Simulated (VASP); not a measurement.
A run of VASP 6.6.1:

INCAR

```
SYSTEM = TiO
  PREC = Accurate
  ENCUT = 600
  EDIFF = 1E-6
  ISMEAR = 0
  SIGMA = 0.15
  LREAL = .False.
  LASPH = .True.
  NELM = 120
  ALGO = Normal
  ISIF = 2
  LWAVE = .False.
  LCHARG = .False.
  GGA = PS
  NBANDS = 16
  GGA_COMPAT = .False.
```

File KPOINTS:

```
Automatic mesh
0
Gamma
  18 18 16
  0 0 0
```

File POSCAR:

```
TiO
1.0
    2.7421000000      0.0000000000      0.0000000000
   -1.3710500000      2.3747282597      0.0000000000
    0.0000000000      0.0000000000      2.4585000000
Ti O
1 1
Direct
    0.6666666667      0.3333333333      0.0000000000
    0.0000000000      0.0000000000      0.5000000000
```

Potentials or basis: VASP PAW PBE potentials, release 64 (Ti_sv, O).

Run with:

```bash
$ cat potpaw_PBE.64/Ti_sv/POTCAR potpaw_PBE.64/O/POTCAR > POTCAR
$ mpirun -np 1 vasp_std > vasp.out
```

Hardware: 1 thread of Intel Xeon 8481C, with other jobs on the host.

Question: How long does it take, and how much memory?

Answer: Wall time 75 s on 1 thread of Intel Xeon 8481C (shared host), peak memory 0.22 GiB. Counts: scf iterations 13, k points 333.
